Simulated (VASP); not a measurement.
Crystal: BaO.

```
Ba O
1.0
     0.00000    2.69386    2.69386
     2.69386    0.00000    2.69386
     2.69386    2.69386    0.00000
Ba O
1 1
Cartesian
  0.0000 0.0000 0.0000
  2.6939 2.6939 2.6939
```

Base run:

* Program: VASP 6.6.1
* Functional: PBE
* Potentials or basis: VASP PAW PBE potentials, release 64 (Ba_sv, O)
* Cutoff: 600 eV
* k mesh: 8 × 8 × 8
* Occupations: fermi-dirac, width 0.05 eV
* Spin: no spin polarisation

Its results: band gap on the k mesh 1.65 eV; pressure 11.2 GPa.

The run is repeated on the same cell with these changes: functional from PBE to LDA; potentials or basis from VASP PAW PBE potentials, release 64 (Ba_sv, O) to VASP PAW LDA potentials, release 64 (Ba_sv, O). What comes out?

Band gap on the k mesh 1.48 eV; pressure 4.8 GPa.

Caveats: the cell stands under pressure; spin-orbit coupling is left out, which moves the levels of the heavy elements.

A k mesh can miss the band edges.

Timing: of two timed runs behind this (inputs of 2 atoms), the shorter needed 12 s of wall time and the longer 19 s, on one MPI rank of Intel Xeon 6975P-C (Granite Rapids) or Intel Xeon Platinum 8259CL (Skylake/Cascade Lake). The hosts were shared, so the times are rough.
